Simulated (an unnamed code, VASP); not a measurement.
**Si3N4 in VASP and in the unnamed code**

The input POSCAR:

```
Si3N4
1.0
    7.7523295384      0.0000000000      0.0000000000
   -3.8761647692      6.7137143188      0.0000000000
    0.0000000000      0.0000000000      5.6193093832
Si N
12 16
Direct
    0.0820409081      0.5695713112      0.1963076213
    0.4875304031      0.9179590919      0.1963076213
    0.9137212673      0.1671593706      0.9884820890
    0.5695713112      0.0820409081      0.6963076213
    0.0862787327      0.2534381033      0.4884820890
    0.1671593706      0.9137212673      0.4884820890
    0.4304286888      0.5124695969      0.1963076213
    0.7465618967      0.8328406294      0.4884820890
    0.9179590919      0.4875304031      0.6963076213
    0.5124695969      0.4304286888      0.6963076213
    0.8328406294      0.7465618967      0.9884820890
    0.2534381033      0.0862787327      0.9884820890
    0.3446659961      0.3902117556      0.4690321716
    0.0455457595      0.6553340039      0.4690321716
    0.3902117556      0.3446659961      0.9690321716
    0.6097882444      0.9544542405      0.4690321716
    0.0000000000      0.0000000000      0.9891472496
    0.9965865239      0.3148100526      0.7349236956
    0.0000000000      0.0000000000      0.4891472496
    0.6666666667      0.3333333333      0.6407436978
    0.6817764713      0.6851899474      0.2349236956
    0.6553340039      0.0455457595      0.9690321716
    0.9544542405      0.6097882444      0.9690321716
    0.3333333333      0.6666666667      0.1407436978
    0.0034134761      0.3182235287      0.2349236956
    0.3182235287      0.0034134761      0.7349236956
    0.6851899474      0.6817764713      0.7349236956
    0.3148100526      0.9965865239      0.2349236956
```

The input INCAR.step1:

```
SYSTEM = Si3N4
PREC = Accurate
ENCUT = 520
EDIFF = 1E-5
ISMEAR = 0
SIGMA = 0.01
LREAL = .False.
LASPH = .True.
NELM = 120
ALGO = Normal
ISIF = 2
LWAVE = .True.
LCHARG = .False.
GGA = PE
NBANDS = 84
GGA_COMPAT = .False.
LUSENCCL = .False.
```

Contents of INCAR.step2:

```
SYSTEM = Si3N4
PREC = Accurate
ENCUT = 520
EDIFF = 1E-6
ISMEAR = 0
SIGMA = 0.01
LREAL = .False.
LASPH = .True.
NELM = 120
ALGO = Normal
ISIF = 2
LWAVE = .False.
LCHARG = .False.
GGA = PE
LHFCALC = .True.
AEXX = 0.25
PRECFOCK = Fast
ISTART = 1
NBANDS = 84
GGA_COMPAT = .False.
LUSENCCL = .False.
```

File KPOINTS:

```
regular mesh
0
Gamma
  3 3 4
  0 0 0
```

Input for the unnamed code:

```yaml
crystal:
  lattice:
    - [7.7523295384, 0.0, 0.0]
    - [-3.8761647692, 6.7137143188, 0.0]
    - [0.0, 0.0, 5.6193093832]
  atoms:
    - { symbol: Si, position: [0.0820409081, 0.5695713112, 0.1963076213] }
    - { symbol: Si, position: [0.4875304031, 0.9179590919, 0.1963076213] }
    - { symbol: Si, position: [0.9137212673, 0.1671593706, 0.988482089] }
    - { symbol: Si, position: [0.5695713112, 0.0820409081, 0.6963076213] }
    - { symbol: Si, position: [0.0862787327, 0.2534381033, 0.488482089] }
    - { symbol: Si, position: [0.1671593706, 0.9137212673, 0.488482089] }
    - { symbol: Si, position: [0.4304286888, 0.5124695969, 0.1963076213] }
    - { symbol: Si, position: [0.7465618967, 0.8328406294, 0.488482089] }
    - { symbol: Si, position: [0.9179590919, 0.4875304031, 0.6963076213] }
    - { symbol: Si, position: [0.5124695969, 0.4304286888, 0.6963076213] }
    - { symbol: Si, position: [0.8328406294, 0.7465618967, 0.988482089] }
    - { symbol: Si, position: [0.2534381033, 0.0862787327, 0.988482089] }
    - { symbol: "N", position: [0.3446659961, 0.3902117556, 0.4690321716] }
    - { symbol: "N", position: [0.0455457595, 0.6553340039, 0.4690321716] }
    - { symbol: "N", position: [0.3902117556, 0.3446659961, 0.9690321716] }
    - { symbol: "N", position: [0.6097882444, 0.9544542405, 0.4690321716] }
    - { symbol: "N", position: [0.0, 0.0, 0.9891472496] }
    - { symbol: "N", position: [0.9965865239, 0.3148100526, 0.7349236956] }
    - { symbol: "N", position: [0.0, 0.0, 0.4891472496] }
    - { symbol: "N", position: [0.6666666667, 0.3333333333, 0.6407436978] }
    - { symbol: "N", position: [0.6817764713, 0.6851899474, 0.2349236956] }
    - { symbol: "N", position: [0.6553340039, 0.0455457595, 0.9690321716] }
    - { symbol: "N", position: [0.9544542405, 0.6097882444, 0.9690321716] }
    - { symbol: "N", position: [0.3333333333, 0.6666666667, 0.1407436978] }
    - { symbol: "N", position: [0.0034134761, 0.3182235287, 0.2349236956] }
    - { symbol: "N", position: [0.3182235287, 0.0034134761, 0.7349236956] }
    - { symbol: "N", position: [0.6851899474, 0.6817764713, 0.7349236956] }
    - { symbol: "N", position: [0.3148100526, 0.9965865239, 0.2349236956] }
kpoints:
  mp_grid: { grid: [3, 3, 4] }
  band_path:
    path:
      - [0.0, 0.0, 0.0]
      - [0.5, 0.0, 0.0]
      - [0.3333333333, 0.3333333333, 0.0]
      - [0.0, 0.0, 0.5]
      - [0.5, 0.0, 0.5]
      - [0.3333333333, 0.3333333333, 0.5]
      - [0.3125, 0.338542, 0.0]
    npoints: 1
hamiltonian:
  xc: pbe0
scf:
  occupations: { method: fixed }
  n_extra_bands: 11
output:
  forces: true
  stress: true
  eigenvalues: true
```

Alike in both runs: task single point; functional PBE0; k mesh 3 × 3 × 4; no spin polarisation.

```csv
,VASP,unnamed code
version,VASP 6.6.1,unnamed code
potentials or method,"VASP PAW PBE potentials, release 64 (Si, N)","plane waves, PAW"
plane-wave cutoff (eV),520,420
occupations,"gaussian, width 0.01 eV",fixed
valence electrons in the cell,128,128
```

|  | VASP | unnamed code | unnamed code less VASP |
| --- | --- | --- | --- |
| gap on the k mesh at the Fermi level (eV) | 6.90 | 6.90 | -0.004 |
| pressure (GPa) | -1.4 | -0.8 | +0.57 |
| rms of the force components (eV/Å) | 0.022 | 0.021 | -0.0010 |

Atom by atom the forces differ by 0.005 eV/Å (rms over components). The unnamed code's warnings: stress exchange threshold loose, stress scf threshold loose.

Cost of the runs:

|  | VASP | unnamed code |
| --- | --- | --- |
| wall time | not given | 95 s |
| run on | 1 MPI rank | 4 threads |
| processor | AMD EPYC 7R13 (Zen 3) | AMD EPYC 7R13 (Zen 3) |
| GPUs | 1 NVIDIA H100 GPU | 1 NVIDIA H100 GPU |
| launch command | `mpirun -np 1 vasp_std > vasp.out` | not recorded |

Each time is that of a single run on a shared host, so it is rough. A run may also have computed things that aren't shown. The unnamed code was a development build. These times show the scale of the cost.
